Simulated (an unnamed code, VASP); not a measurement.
## One calculation of Sn3S5, two programs

```
CELL_PARAMETERS angstrom
3.84542 0.00000 0.00000
0.00000 3.84542 0.00000
0.00000 0.00000 13.75299
ATOMIC_POSITIONS crystal
Sn 0.50000 0.50000 0.21262
Sn 0.50000 0.50000 0.78738
Sn 0.00000 0.00000 0.50000
S 0.00000 0.00000 0.17023
S 0.00000 0.00000 0.82977
S 0.00000 0.00000 0.00000
S 0.50000 0.50000 0.39244
S 0.50000 0.50000 0.60756
```

Change from the starting cell: species swapped into the Ti3Pd5 type (P4/mmm, No. 123).

Alike in both runs: functional PBE; k mesh 8 × 8 × 4; occupations gaussian, width 0.1 eV; no spin polarisation.

The unnamed code relaxed the structure, and its values are those at the end. VASP's run is a single point on that final structure, the one shown.

|  | VASP | unnamed code |
| --- | --- | --- |
| version | VASP 6.6.1 | unnamed code |
| potentials or method | VASP PAW PBE potentials, release 64 (Sn_d, S) | scalar-relativistic, plane waves, PAW |
| plane-wave cutoff (eV) | 520 | 420 |
| valence electrons in the cell | 72 | 72 |

|  | VASP | unnamed code | unnamed code less VASP |
| --- | --- | --- | --- |
| gap on the k mesh at the Fermi level (eV) | none | none | - |
| pressure (GPa) | -0.1 | 0.0 | +0.08 |
| rms of the force components (eV/Å) | 0.007 | 0.003 | -0.0037 |

A gap of «none» marks a metal or a gap that the smearing closes.

Run times:

- unnamed code: 138 s of wall time on 1 thread of an Intel Xeon Platinum 8259CL (Skylake/Cascade Lake), started by `dft run input.yaml --threads 1 --pin off --max-ram 2560MiB --backend cpu --events-out ev --progress --plain --runs-dir out`.

Each run was timed once on a host shared with other jobs, which can slow it. The unnamed code's time covers its whole relaxation, of 5 steps. The unnamed code was a development build. These times show the scale of the cost.
